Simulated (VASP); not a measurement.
# NaI: single point with r2SCAN

NaI:

```
Na I
1.0
     5.41644    0.00000    0.00000
    -2.70822    4.69078    0.00000
     0.00000    0.00000    6.46221
Na I
2 2
Direct
  0.33333 0.66667 0.25000
  0.66667 0.33333 0.75000
  0.66667 0.33333 0.25000
  0.33333 0.66667 0.75000
```

| Item | Value |
| --- | --- |
| Program | VASP 6.6.1 |
| Task | single point |
| Functional | r2SCAN |
| Potentials or basis | VASP PAW PBE potentials, release 64 (Na_pv, I) |
| Cutoff | 520 eV |
| k mesh | 6 × 6 × 4 |
| Occupations | gaussian, width 0.01 eV |
| Spin | no spin polarisation |
| Dipole correction | no |
| Further INCAR settings | ALGO = Normal; EDIFF = 1e-06; NBANDS = 22 |

```json
{
 "Pressure": "-0.1 GPa",
 "Band gap on the k mesh": "4.19 eV"
}
```

Levels at points of the mesh, in eV from the valence-band top:
| k point | band 11 | band 12 | band 13 | band 14 | band 15 | band 16 | band 17 | band 18 |
| --- | --- | --- | --- | --- | --- | --- | --- | --- |
| (0.00, 0.00, 0.00) | -0.94 | -0.39 | -0.39 | 0.00 | 4.19 | 5.41 | 7.38 | 7.38 |
| (0.50, 0.00, 0.00) | -1.18 | -0.96 | -0.64 | -0.31 | 5.56 | 6.19 | 6.97 | 7.47 |
| (0.00, 0.00, 0.50) | -0.68 | -0.68 | -0.68 | -0.68 | 5.68 | 5.68 | 7.24 | 7.24 |
| (0.50, 0.00, 0.50) | -0.80 | -0.80 | -0.30 | -0.30 | 5.86 | 5.86 | 7.74 | 7.74 |

Wall time 5.8 min on 1 thread of Intel Xeon 8259CL, with other jobs on the host, peak memory 0.32 GiB.

Caveat: the PAW data sets were made with another functional, which shifts forces and pressure a little; spin-orbit coupling is left out, which moves the levels of the heavy elements. A k mesh can miss the band edges.
